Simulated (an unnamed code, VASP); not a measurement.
**Ag in VASP and in the unnamed code**

Contents of INCAR:

```
PREC     = Accurate       # precision mode
ENCUT    = 500            # plane-wave cutoff, eV
EDIFF    = 1E-6           # SCF threshold, eV
ISMEAR   = 1              # smearing method
SIGMA    = 0.15           # smearing width, eV
LREAL    = F              # projectors in reciprocal space
LASPH    = T              # aspherical terms in the spheres
NELM     = 120            # most SCF steps
ALGO     = Normal         # electronic algorithm
ISIF     = 2              # what is computed and relaxed
LWAVE    = F              # write WAVECAR
LCHARG   = F              # write CHGCAR
GGA      = PE             # functional
NBANDS   = 18             # bands
GGA_COMPAT= F
```

Contents of KPOINTS:

```
regular mesh
0
Gamma
  24 24 12
```

POSCAR

```
Ag
1.0
    2.9299980804      0.0000000000      0.0000000000
   -1.4649990402      2.5374527707      0.0000000000
    0.0000000000      0.0000000000      4.7900000000
Ag
2
Direct
    0.3333333333      0.6666666667      0.2500000000
    0.6666666667      0.3333333333      0.7500000000
```

Input for the unnamed code:

```yaml
crystal:
  lattice:
    - [2.9299980804, 0.0, 0.0]
    - [-1.4649990402, 2.5374527707, 0.0]
    - [0.0, 0.0, 4.79]
  atoms:
    - { symbol: Ag, position: [0.3333333333, 0.6666666667, 0.25] }
    - { symbol: Ag, position: [0.6666666667, 0.3333333333, 0.75] }
basis:
  ecutwfc: 420
kpoints:
  mp_grid: { grid: [24, 24, 12] }
hamiltonian:
  xc: pbe
scf:
  occupations: { method: cold, width: 0.005 }
output:
  forces: true
  eigenvalues: true
  stress: true
```

Alike in both runs: task single point; functional PBE; k mesh 24 × 24 × 12; no spin polarisation.

|  | VASP | unnamed code |
| --- | --- | --- |
| version | VASP 6.6.1 | unnamed code |
| potentials or method | VASP PAW PBE potentials, release 64 (Ag) | scalar-relativistic, plane waves, PAW |
| plane-wave cutoff (eV) | 500 | 420 |
| occupations | methfessel-paxton of order 1, width 0.15 eV | cold, width 0.005 eV |
| valence electrons in the cell | 22 | 38 |

|  | VASP | unnamed code | unnamed code less VASP |
| --- | --- | --- | --- |
| gap on the k mesh at the Fermi level (eV) | none | none | - |
| pressure (GPa) | 0.3 | 0.4 | +0.11 |
| traceless stress, the component that is largest in VASP (GPa) | 0.24 | 0.11 | -0.134 |

A gap of «none» marks a metal or a gap that the smearing closes. VASP's potentials hold 22 valence electrons a cell and the unnamed code's 38, so a difference there can come from the potentials and not from the codes.

Run times:

|  | VASP | unnamed code |
| --- | --- | --- |
| wall time | not given | 13 s |
| run on | 1 core | 1 thread |
| processor | Intel Xeon 8259CL | Intel Xeon Platinum 8259CL (Skylake/Cascade Lake) |
| launch command | `mpirun -np 1 vasp_std > vasp.out` | `dft run input.yaml --threads 1 --pin off --max-ram 2560MiB --backend cpu --events-out ev --progress --plain --runs-dir out` |

Each time is that of a single run on a shared host, so it is rough. A run may also have computed things that aren't shown. The unnamed code was a development build. These times show the scale of the cost.
